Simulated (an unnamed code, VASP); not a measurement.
**SiC: VASP beside the unnamed code**

INCAR

```
PREC = Accurate
ENCUT = 640
EDIFF = 1E-6
ISMEAR = 0
SIGMA = 0.05
LREAL = False
LASPH = True
NELM = 300
ALGO = Normal
ISIF = 2
LWAVE = False
LCHARG = False
LDIPOL = True
IDIPOL = 3
DIPOL = 0.5 0.5 0.500
GGA = PE
NBANDS = 36
GGA_COMPAT = False
NELMDL = -8
AMIX = 0.1
BMIX = 1E-4
AMIX_MAG = 0.4
BMIX_MAG = 1E-4
KPAR = 4
```

The input KPOINTS:

```
regular mesh
0
Gamma
  9 9 3
```

The input POSCAR:

```
SiC
1.0
    3.0917664104      0.0000000000      0.0000000000
   -1.5458832052      2.6775482539      0.0000000000
    0.0000000000      0.0000000000     28.3148762731
C Si
6 6
Direct
    0.3333333333      0.6666666667      0.2648784310
    0.6666666667      0.3333333333      0.3544783487
    0.3333333333      0.6666666667      0.4440782665
    0.6666666667      0.3333333333      0.5336781842
    0.3333333333      0.6666666667      0.6232781020
    0.6666666667      0.3333333333      0.7128780198
    0.6666666667      0.3333333333      0.2871219802
    0.3333333333      0.6666666667      0.3767218980
    0.6666666667      0.3333333333      0.4663218158
    0.3333333333      0.6666666667      0.5559217335
    0.6666666667      0.3333333333      0.6455216513
    0.3333333333      0.6666666667      0.7351215690
```

Input for the unnamed code:

```yaml
crystal:
  lattice:
    - [3.0917664104, 0.0, 0.0]
    - [-1.5458832052, 2.6775482539, 0.0]
    - [0.0, 0.0, 28.3148762731]
  atoms:
    - { symbol: C, position: [0.3333333333, 0.6666666667, 0.264878431] }
    - { symbol: Si, position: [0.6666666667, 0.3333333333, 0.2871219802] }
    - { symbol: C, position: [0.6666666667, 0.3333333333, 0.3544783487] }
    - { symbol: Si, position: [0.3333333333, 0.6666666667, 0.376721898] }
    - { symbol: C, position: [0.3333333333, 0.6666666667, 0.4440782665] }
    - { symbol: Si, position: [0.6666666667, 0.3333333333, 0.4663218158] }
    - { symbol: C, position: [0.6666666667, 0.3333333333, 0.5336781842] }
    - { symbol: Si, position: [0.3333333333, 0.6666666667, 0.5559217335] }
    - { symbol: C, position: [0.3333333333, 0.6666666667, 0.623278102] }
    - { symbol: Si, position: [0.6666666667, 0.3333333333, 0.6455216513] }
    - { symbol: C, position: [0.6666666667, 0.3333333333, 0.7128780198] }
    - { symbol: Si, position: [0.3333333333, 0.6666666667, 0.735121569] }
basis:
  ecutwfc: 420
kpoints:
  mp_grid: { grid: [9, 9, 3] }
hamiltonian:
  xc: pbe
scf:
  occupations: { method: gaussian, width: 0.05 }
output:
  forces: true
  stress: true
  eigenvalues: true
efield:
  axis: 3
  dipole_correction: true
  ramp_width: 0.04
```

Alike in both runs: task single point; functional PBE; k mesh 9 × 9 × 3; occupations gaussian, width 0.05 eV; no spin polarisation.

|  | VASP | unnamed code |
| --- | --- | --- |
| version | VASP 6.6.1 | unnamed code |
| potentials or method | VASP PAW PBE potentials, release 64 (C, Si) | scalar-relativistic, plane waves, PAW |
| plane-wave cutoff (eV) | 640 | 420 |
| valence electrons in the cell | 48 | 48 |

```tsv
	VASP	unnamed code	unnamed code less VASP
gap on the k mesh at the Fermi level (eV)	none	none	-
rms of the force components (eV/Å)	0.633	0.634	+0.0004
```

A gap of «none» marks a metal or a gap that the smearing closes.

Run times:

|  | VASP | unnamed code |
| --- | --- | --- |
| wall time | not given | 28 s |
| run on | 4 cores (one MPI rank each) | 1 thread |
| processor | Intel Xeon Platinum 8488C (Sapphire Rapids) | Intel Xeon Platinum 8488C (Sapphire Rapids) |
| launch command | `mpirun -np 4 vasp_std > vasp.out` | `dft run input.yaml --threads 1 --pin off --max-ram 2560MiB --backend cpu --events-out ev --progress --plain --runs-dir out` |

Each time is that of a single run on a shared host, so it is rough. A run may also have computed things that aren't shown. The unnamed code was a development build. These times show the scale of the cost.
